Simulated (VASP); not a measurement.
Set up this calculation in VASP 6.6.1, as the native input.

* Task: single point
* Functional: LDA
* Potentials or basis: VASP PAW LDA potentials, release 64 (K_sv, B, Br, O)
* Cutoff: 520 eV
* k mesh: 1 × 1 × 1
* Occupations: fermi-dirac, width 0.05 eV
* Spin: no spin polarisation
* Dipole correction: no
* Further INCAR settings: LREAL = Auto; ALGO = Normal; EDIFF = 1e-06; NBANDS = 132

The structure of K5B12Br2O20 (a cell with a defect) lies in POSCAR:

```
K5B12Br2O20
1.0
   -5.1132260000     -2.9521220000      5.9715910000
    5.1132260000     -2.9521220000      5.9715910000
    0.0000000000      5.9042450000      5.9715910000
K B Br O
5 12 2 20
Direct
    0.2950544118      0.2502490385      0.7983920573
    0.8281260718      0.2347628995      0.2388244247
    0.7102454479      0.7133941450      0.3036387823
    0.2907297649      0.7945017476      0.7811220271
    0.7410415817      0.3237903200      0.8381450437
    0.1924980255      0.2070485265      0.4404305997
    0.4543854494      0.1933956164      0.1705770569
    0.1716836146      0.4261609250      0.1530441264
    0.0771540407      0.5063742629      0.4419103107
    0.4593308641      0.0110815593      0.4614162970
    0.4764625402      0.4867104737      0.0448498062
    0.6880937483      0.6879568484      0.9565438493
    0.9605104783      0.7258836497      0.6622931816
    0.6645608940      0.9536543156      0.6475796179
    0.5667728820      0.9991222442      0.9458810486
    0.9948069822      0.5286824652      0.9505748346
    0.9590195706      1.0262178520      0.5362011689
    0.4926936297      0.4846947656      0.5800859863
    1.0048696465      1.0422041981      0.9473542735
    0.2506905397      0.2479916565      0.2302022837
    0.0793895901      0.3947286734      0.0431308247
    0.0205653948      0.1793496926      0.4620190605
    0.5069996258      0.1429828583      0.0154850605
    0.1726469673      0.3566012850      0.4980324172
    0.5143593499      0.0520484722      0.2945855046
    0.2982705833      0.5321933554      0.0516460383
    0.5481253400      0.3346006493      0.1426456411
    0.2972631283      0.0638683986      0.5177129888
    0.0457086492      0.5318009909      0.2727662747
    0.7804760796      0.7884162724      0.7328560431
    0.5601697913      0.8987036249      0.5617606158
    0.5583452851      0.6115406651      0.9469535989
    0.9760805965      0.6432965577      0.5129189123
    0.6264205221      0.8492348471      0.0263564062
    0.0517899012      0.5875573404      0.7906736691
    0.7804923658      0.0560964561      0.5348714808
    0.0369812903      0.8717576135      0.6024831474
    0.8270776164      0.5618243301      0.0317412289
    0.5423989512      0.0237048821      0.7907205038
```

One way to write it, as run:

INCAR

```
PREC = Accurate
ENCUT = 520
EDIFF = 1E-6
ISMEAR = -1
SIGMA = 0.05
LREAL = Auto
LASPH = True
NELM = 120
ALGO = Normal
ISIF = 2
LWAVE = False
LCHARG = False
GGA = CA
NBANDS = 132
GGA_COMPAT = False
```

KPOINTS

```
regular mesh
0
Gamma
  1 1 1
```

Potentials or basis: VASP PAW LDA potentials, release 64 (K_sv, B, Br, O).

Run with:

```bash
$ cat potpaw_LDA.64/K_sv/POTCAR potpaw_LDA.64/B/POTCAR potpaw_LDA.64/Br/POTCAR potpaw_LDA.64/O/POTCAR > POTCAR
$ mpirun -np 1 vasp_gam > vasp.out
```

It gave:

```yaml
Pressure: -4.4 GPa
Largest_force: 4.499 eV/Å
Band_gap_on_the_k_mesh: zero (an odd number of electrons rules out a gap without spin polarisation)
```

Caveat: the k points lie up to 0.79 Å⁻¹ apart, too coarse for converged energies and pressures of a metal; the atoms stand as in a frame of molecular dynamics; an odd number of electrons without spin polarisation forces a metal; a magnetic or distorted state may lie lower.

Run time: 2.1 min on 1 thread of Intel Xeon 8481C (shared host), peak memory 0.42 GiB.
